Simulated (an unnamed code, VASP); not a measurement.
# Two plane-wave programs on Na3Rh

INCAR

```
SYSTEM = Na3Rh
PREC = Accurate
ENCUT = 600
EDIFF = 1E-7
ISMEAR = 0
SIGMA = 0.1
LREAL = .FALSE.
LASPH = .TRUE.
NELM = 80
ALGO = Normal
ISIF = 3
LWAVE = .FALSE.
LCHARG = .FALSE.
GGA = PE
IBRION = 2
NSW = 90
EDIFFG = -0.04
```

KPOINTS

```
Automatic mesh
0
G
  4 4 4
  0 0 0
```

The input POSCAR:

```
Na3Rh
1.0
    4.1682440746      0.0000000000      0.0000000000
    0.0000000000      4.1682440746      0.0000000000
    0.0000000000      0.0000000000      4.1254003433
Na Rh
3 1
Direct
    0.0000000000      0.5000000000      0.5000000000
    0.5000000000      0.0000000000      0.5000000000
    0.5000000000      0.5000000000      0.0000000000
    0.0000000000      0.0000000000      0.0000000000
```

Input for the unnamed code:

```yaml
crystal:
  lattice:
    - [4.1682440746, 0.0, 0.0]
    - [0.0, 4.1682440746, 0.0]
    - [0.0, 0.0, 4.1254003433]
  atoms:
    - { symbol: Na, position: [0.0, 0.5, 0.5] }
    - { symbol: Na, position: [0.5, 0.0, 0.5] }
    - { symbol: Na, position: [0.5, 0.5, 0.0] }
    - { symbol: Rh, position: [0.0, 0.0, 0.0] }
basis:
  ecutwfc: 420
kpoints:
  mp_grid: { grid: [4, 4, 4] }
hamiltonian:
  xc: pbe
scf:
  occupations: { method: gaussian, width: 0.1 }
  lower_state_search: "off"
output:
  forces: true
  stress: true
  eigenvalues: true
relax:
  adjacent_minimum: "off"
  f_tol: 0.04
  max_steps: 70
  cell: { stress_tol: 0.4 }
```

Alike in both runs: task relaxation of cell and atoms; functional PBE; k mesh 4 × 4 × 4; occupations gaussian, width 0.1 eV; no spin polarisation.

|  | VASP | unnamed code |
| --- | --- | --- |
| version | VASP 6.6.1 | unnamed code |
| potentials or method | VASP PAW PBE potentials, release 64 (Na_pv, Rh_pv), cutoff 600 eV | scalar-relativistic, plane waves, PAW |
| valence electrons in the cell | 36 | 44 |

|  | VASP | unnamed code | unnamed code less VASP |
| --- | --- | --- | --- |
| gap on the k mesh at the Fermi level, each at its own relaxed structure (eV) | none | none | - |
| relaxed volume (Å³/atom) | 22.61 | 22.42 | -0.190 |
| relaxed cell length with the largest relative difference (Å) | 4.452 | 4.431 | -0.0218 |

A gap of «none» marks a metal or a gap that the smearing closes. VASP's potentials hold 36 valence electrons a cell and the unnamed code's 44, so a difference there can come from the potentials and not from the codes.

The k mesh is coarse, so the values compare programs but aren't converged. Noted on VASP's run: the volume moved by over 15 %.

How long it took:

- unnamed code: 13 s of wall time on 1 thread of an Arm Neoverse V1, started by `dft run input.yaml --threads 1 --pin off --max-ram 2560MiB --backend cpu --events-out ev --progress --plain --runs-dir out`.

Each run was timed once on a shared host, so it is rough. The unnamed code's time covers its whole relaxation, of 5 steps. The unnamed code was a development build. These times show the scale of the cost.
